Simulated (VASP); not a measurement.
Write the native input for VASP 6.6.1 that does the following.

- Task: single point
- Functional: PBE
- Potentials or basis: VASP PAW PBE potentials, release 64 (Hg, Se, Co)
- Cutoff: 520 eV
- k mesh: 5 × 5 × 5
- Occupations: fermi-dirac, width 0.0167 eV
- Spin: no spin polarisation
- Dipole correction: no
- Further INCAR settings: ALGO = Normal; EDIFF = 1e-07; NBANDS = 29

The structure of Co2HgSe2 lies in POSCAR:

```
Co2HgSe2
1.0
    0.0000000000      3.6362510092     -0.0000001384
    3.6362510092      0.0000000000     -0.0000001384
    1.8181251694      1.8181251694     -8.8032106838
Hg Se Co
1 2 2
Direct
    0.0000000000      0.0000000000      0.0000000000
    0.3311405807      0.3311405807      0.3377188387
    0.6688594193      0.6688594193      0.6622811613
    0.7500000000      0.2500000000      0.5000000000
    0.2500000000      0.7500000000      0.5000000000
```

These files were run (other wordings do the same):

INCAR

```
SYSTEM = Co2HgSe2
  PREC = Accurate
  ENCUT = 520
  EDIFF = 1E-7
  ISMEAR = -1
  SIGMA = 0.0167
  LREAL = .False.
  LASPH = .True.
  NELM = 60
  ALGO = Normal
  ISIF = 2
  LWAVE = .False.
  LCHARG = .False.
  GGA = PE
  NBANDS = 29
```

KPOINTS

```
Automatic mesh
0
Gamma
  5 5 5
  0 0 0
```

Potentials or basis: VASP PAW PBE potentials, release 64 (Hg, Se, Co).

Run with:

```sh
$ cat potpaw_PBE.64/Hg/POTCAR potpaw_PBE.64/Se/POTCAR potpaw_PBE.64/Co/POTCAR > POTCAR
$ mpirun -np 1 vasp_std > vasp.out
```

Results of the run:

```
Pressure               : 0.1 GPa
Largest force          : 0.021 eV/Å
Band gap on the k mesh : zero (bands 21 and 22 overlap by 1.12 eV)
```

Caveat: spin-orbit coupling is left out, which moves the levels of the heavy elements; the run has no spin polarisation.

It took 39 s on 1 thread of Intel(R) Xeon(R) 6975P-C (Granite Rapids) (shared host), peak memory 0.25 GiB.
